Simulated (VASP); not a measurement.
Input of a VASP 6.6.1 run:

Contents of INCAR:

```
SYSTEM = SnO2
  PREC = Accurate
  ENCUT = 520
  EDIFF = 1E-6
  ISMEAR = 0
  SIGMA = 0.05
  LREAL = .FALSE.
  LASPH = .TRUE.
  NELM = 80
  ALGO = Normal
  ISIF = 2
  LWAVE = .FALSE.
  LCHARG = .FALSE.
  GGA = CA
  IBRION = 2
  NSW = 50
  EDIFFG = -0.01
  KPAR = 2
```

Contents of KPOINTS:

```
Automatic mesh
0
G
  6 6 10
  0 0 0
```

POSCAR

```
SnO2
1.0
    4.4535575503      0.0000000000      0.0000000000
    0.0000000000      4.4540300578      0.0000000000
    0.0000000000      0.0000000000      3.0087295817
Sn O
2 4
Direct
    0.5000000000      0.5000000000      0.5000000000
    0.0000000000      0.0000000000      0.0000000000
    0.3059920358      0.3061675029      0.0000000000
    0.8059920358      0.1938324971      0.5000000000
    0.1940079642      0.8061675029      0.5000000000
    0.6940079642      0.6938324971      0.0000000000
```

Potentials or basis: VASP PAW LDA potentials, release 64 (Sn_d, O).

Command:

```sh
$ cat potpaw_LDA.64/Sn_d/POTCAR potpaw_LDA.64/O/POTCAR > POTCAR
$ mpirun -np 2 vasp_std > vasp.out
```

Task: Estimate the energy gained by relaxing.

Result: 5.0 meV/atom.

Task: Predict the band gap on the k mesh.

Result: 3.44 eV.

Stress tensor (GPa, compression positive):
```
54.91  0.00  0.00
 0.00 54.92  0.00
 0.00  0.00 66.14
```

Caveat: spin-orbit coupling is left out, which moves the levels of the heavy elements.

Cost: the LDA relaxation behind this (6 atoms in its input) took 67 s on 2 MPI ranks of Intel Xeon 6975P-C (Granite Rapids). The host was shared with other jobs, which can slow a run.
